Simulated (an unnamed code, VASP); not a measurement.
# LaCuIr4 in VASP and in the unnamed code

```
La Cu Ir
1.0
     0.00000    3.76554    3.76554
     3.76554    0.00000    3.76554
     3.76554    3.76554    0.00000
La Cu Ir
1 1 4
Direct
  0.00000 0.00000 0.00000
  0.25000 0.25000 0.25000
  0.62453 0.62453 0.12640
  0.62453 0.12640 0.62453
  0.12640 0.62453 0.62453
  0.62453 0.62453 0.62453
```

Change from the starting cell: species swapped into the YbCu4Au type (F-43m, No. 216).

Alike in both runs: functional PBE; k mesh 10 × 10 × 10; occupations gaussian, width 0.1 eV; no spin polarisation.

The unnamed code relaxed the structure, and its values are those at the end. VASP's run is a single point on that final structure, the one shown.

```csv
,VASP,unnamed code
version,VASP 6.6.1,unnamed code
potentials or method,"VASP PAW PBE potentials, release 64 (La, Cu, Ir)","scalar-relativistic, plane waves, PAW"
plane-wave cutoff (eV),520,420
valence electrons in the cell,58,98
```

|  | VASP | unnamed code | unnamed code less VASP |
| --- | --- | --- | --- |
| gap on the k mesh at the Fermi level (eV) | none | none | - |
| pressure (GPa) | 0.1 | 0.0 | -0.06 |
| rms of the force components (eV/Å) | 0.006 | 0.000 | -0.0062 |

A gap of «none» marks a metal or a gap that the smearing closes. With one functional, cell and mesh, what is left measures potentials, basis and numerics. VASP's potentials hold 58 valence electrons a cell and the unnamed code's 98, so a difference there can come from the potentials and not from the codes.

Neither program's run includes spin-orbit coupling.

Run times:

- unnamed code: 56 s of wall time on 1 thread of an Intel Xeon 6975P-C (Granite Rapids), started by `dft run input.yaml --threads 1 --pin off --max-ram 2560MiB --backend cpu --events-out ev --progress --plain --runs-dir out`.

Each time is that of a single run on a host shared with other jobs, which can slow it. The unnamed code's time covers its whole relaxation, of 4 steps. The unnamed code was a development build.
